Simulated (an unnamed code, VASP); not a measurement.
Ir in VASP and in the unnamed code

```
CELL_PARAMETERS angstrom
2.72927 0.00000 0.00000
-1.36463 2.36361 0.00000
0.00000 0.00000 8.84348
ATOMIC_POSITIONS crystal
Ir 0.66667 0.33333 0.37500
Ir 0.66667 0.33333 0.87500
Ir 0.33333 0.66667 0.12500
Ir 0.33333 0.66667 0.62500
```

Alike in both runs: task single point; functional r2SCAN; k mesh 12 × 12 × 4; occupations gaussian, width 0.15 eV; no spin polarisation.

|  | VASP | unnamed code |
| --- | --- | --- |
| version | VASP 6.6.1 | unnamed code |
| potentials or method | VASP PAW PBE potentials, release 64 (Ir_sv_GW) | scalar-relativistic, plane waves, PAW |
| plane-wave cutoff (eV) | 620 | 500 |
| valence electrons in the cell | 68 | 68 |

```tsv
	VASP	unnamed code	unnamed code less VASP
gap on the k mesh at the Fermi level (eV)	none	none	-
pressure (GPa)	-0.9	0.0	+0.94
traceless stress, the component that is largest in VASP (GPa)	0.83	0.85	+0.019
```

VASP's potentials were made for PBE, not for r2SCAN. A gap of «none» marks a metal or a gap that the smearing closes.

Spin-orbit coupling is off throughout.

How long it took:

|  | VASP | unnamed code |
| --- | --- | --- |
| wall time | not given | 18 s |
| run on | 1 core | 2 threads |
| processor | Intel Xeon Platinum 8259CL (Skylake/Cascade Lake) | Intel Xeon at 2.5 GHz (Skylake/Cascade Lake) |
| launch command | `mpirun -np 1 vasp_std > vasp.out` | `dft run input.yaml --threads 2 --pin off --max-ram 5120MiB --backend cpu --events-out ev --progress --plain --runs-dir out` |

Each time is that of a single run on a shared host, so it is rough. A time includes anything else that the run computed. The unnamed code was a development build. These times show the scale of the cost.
